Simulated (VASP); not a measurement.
Tl:

```
Tl
1.0
     3.45600    0.00000    0.00000
    -1.72800    2.99298    0.00000
     0.00000    0.00000    5.52500
Tl
2
Direct
  0.33333 0.66667 0.25000
  0.66667 0.33333 0.75000
```

| Quantity | Value |
| --- | --- |
| Program | VASP 6.6.1 |
| Task | relaxation of cell and atoms |
| Functional | PBEsol |
| Potentials or basis | VASP PAW PBE potentials, release 64 (Tl_d) |
| Cutoff | 500 eV |
| k mesh | 8 × 8 × 5 |
| Occupations | fermi-dirac, width 0.05 eV |
| Spin | no spin polarisation |

At the start: pressure 0.2 GPa; volume 28.57 Å³/atom.

Problem. Where does the relaxation end?

Solution. Over 5 steps the energy falls by 2.6 meV/atom and the volume is 28.66 Å³/atom (+0.3 %); space group P6_3/mmc (No. 194, to 0.1 Å) before and after.

The path:
| step | energy change (eV) | largest force (eV/Å) | pressure (GPa) | volume (Å³) |
| --- | --- | --- | --- | --- |
| 1 | 0.0000 | 0.0000 | 0.20 | 57.15 |
| 2 | -0.0033 | 0.0000 | -0.04 | 57.44 |
| 3 | -0.0045 | 0.0000 | -0.25 | 57.72 |
| 4 | -0.0045 | 0.0000 | -0.28 | 57.77 |
| 5 | -0.0051 | 0.0000 | -0.03 | 57.31 |

Final structure:
```
CELL_PARAMETERS angstrom
3.42485 0.00000 0.00000
-1.71243 2.96601 0.00000
0.00000 0.00000 5.64202
ATOMIC_POSITIONS crystal
Tl 0.33333 0.66667 0.25000
Tl 0.66667 0.33333 0.75000
```

Caveat: the PAW data sets were made with another functional, which shifts forces and pressure a little.

Time and hardware: the PBEsol cell relaxation behind this (2 atoms in its input) needed 81 s on one MPI rank of AMD EPYC 7R43 (Zen 3). The command was `mpirun -np 1 vasp_std > vasp.out`. The host was shared with other jobs.
